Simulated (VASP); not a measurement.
Wanted: the native input for a VASP 6.6.1 run.

| Item | Value |
| --- | --- |
| Task | single point |
| Functional | PBE-based screened hybrid with 25 % exact exchange |
| Potentials or basis | VASP PAW PBE potentials, release 64 (Y_sv, N) |
| Cutoff | 520 eV |
| k mesh | 5 × 5 × 5 |
| Occupations | fermi-dirac, width 0.05 eV |
| Spin | no spin polarisation |
| Dipole correction | no |
| Grid for exact exchange (PRECFOCK) | Normal |
| Share of exact exchange | 0.25 |
| Further INCAR settings | ALGO = Normal; EDIFF = 1e-06; NBANDS = 15 |
| Screening parameter | 0.3 1/Å |

Crystal: YN.

```xyz
2
Lattice="0.0000 2.4385 2.4385 2.4385 0.0000 2.4385 2.4385 2.4385 0.0000" Properties=species:S:1:pos:R:3 pbc="T T T"
Y     0.0000    0.0000    0.0000
N     2.4385    2.4385    2.4385
```

The input as run:

POSCAR

```
YN
1.0
    0.0000000000      2.4385000000      2.4385000000
    2.4385000000      0.0000000000      2.4385000000
    2.4385000000      2.4385000000      0.0000000000
Y N
1 1
Direct
    0.0000000000      0.0000000000      0.0000000000
    0.5000000000      0.5000000000      0.5000000000
```

INCAR.step1

```
ALGO = Normal
EDIFF = 1E-5
ENCUT = 520
GGA = PE
GGA_COMPAT = False
ISIF = 2
ISMEAR = -1
LASPH = True
LCHARG = False
LREAL = False
LWAVE = True
NBANDS = 15
NELM = 120
PREC = Accurate
SIGMA = 0.05
```

INCAR.step2

```
AEXX = 0.25
ALGO = Normal
EDIFF = 1E-6
ENCUT = 520
GGA = PE
GGA_COMPAT = False
HFSCREEN = 0.3
ISIF = 2
ISMEAR = -1
ISTART = 1
LASPH = True
LCHARG = False
LHFCALC = True
LREAL = False
LWAVE = False
NBANDS = 15
NELM = 120
PREC = Accurate
PRECFOCK = Normal
SIGMA = 0.05
```

KPOINTS

```
k-points
0
Gamma
  5 5 5
```

Potentials or basis: VASP PAW PBE potentials, release 64 (Y_sv, N).

Run with:

```console
$ cat potpaw_PBE.64/Y_sv/POTCAR potpaw_PBE.64/N/POTCAR > POTCAR
$ cp INCAR.step1 INCAR
$ mpirun -np 1 vasp_std > vasp.out
$ cp INCAR.step2 INCAR
$ mpirun -np 1 vasp_std > vasp.out
```

It gave:

```json
{
  "Pressure": "0.5 GPa",
  "Band gap on the k mesh": "1.10 eV (least direct gap 1.60 eV)"
}
```

Caveat: the k points lie up to 0.45 Å⁻¹ apart; the PAW data sets were made with another functional, which shifts forces and pressure a little; an odd mesh through Γ misses points on the zone boundary, where band edges can lie.

Wall time 10 min on 1 thread of AMD EPYC 7R43 64-Core Processor (Zen 3), on a shared host, peak memory 0.24 GiB.
